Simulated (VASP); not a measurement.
Ca3SbAs: single point with LDA

Crystal: Ca3SbAs.

```
CELL_PARAMETERS angstrom
5.49000 0.00000 0.00000
0.00000 5.49000 0.00000
0.00000 0.00000 5.49000
ATOMIC_POSITIONS crystal
Ca 0.00000 0.50000 0.50000
Ca 0.50000 0.00000 0.50000
Ca 0.50000 0.50000 0.00000
Sb 0.00000 0.00000 0.00000
As 0.50000 0.50000 0.50000
```

```
Program                : VASP 6.6.1
Task                   : single point
Functional             : LDA
Potentials or basis    : VASP PAW LDA potentials, release 64 (Ca_sv, Sb, As)
Cutoff                 : 520 eV
k mesh                 : 6 × 6 × 6
Occupations            : gaussian, width 0.03 eV
Spin                   : no spin polarisation
Dipole correction      : no
Further INCAR settings : ALGO = Normal; EDIFF = 1e-06; NBANDS = 28
```

```yaml
Pressure: -2.7 GPa
Band_gap_on_the_k_mesh: 0.26 eV
```

Levels at points of the mesh, in eV from the valence-band top:
| k point | band 17 | band 18 | band 19 | band 20 | band 21 | band 22 | band 23 | band 24 |
| --- | --- | --- | --- | --- | --- | --- | --- | --- |
| (0.00, 0.00, 0.00) | -1.84 | 0.00 | 0.00 | 0.00 | 0.26 | 0.56 | 0.56 | 0.95 |
| (0.50, 0.00, 0.00) | -1.74 | -1.74 | -0.94 | -0.94 | 1.23 | 1.42 | 1.46 | 2.40 |
| (0.50, 0.50, 0.00) | -1.92 | -1.21 | -1.21 | -0.89 | 1.53 | 1.64 | 1.64 | 1.87 |
| (0.50, 0.50, 0.50) | -3.20 | -1.59 | -1.59 | -1.59 | 1.79 | 1.79 | 1.79 | 2.43 |

Wall time 120 s on 1 thread of AMD EPYC 7R43 64-Core Processor (Zen 3), on a shared host, peak memory 0.24 GiB.

Caveat: semilocal functionals underestimate gaps, and a narrow one can read as zero; spin-orbit coupling is left out, which moves the levels of the heavy elements. A k mesh can miss the band edges.
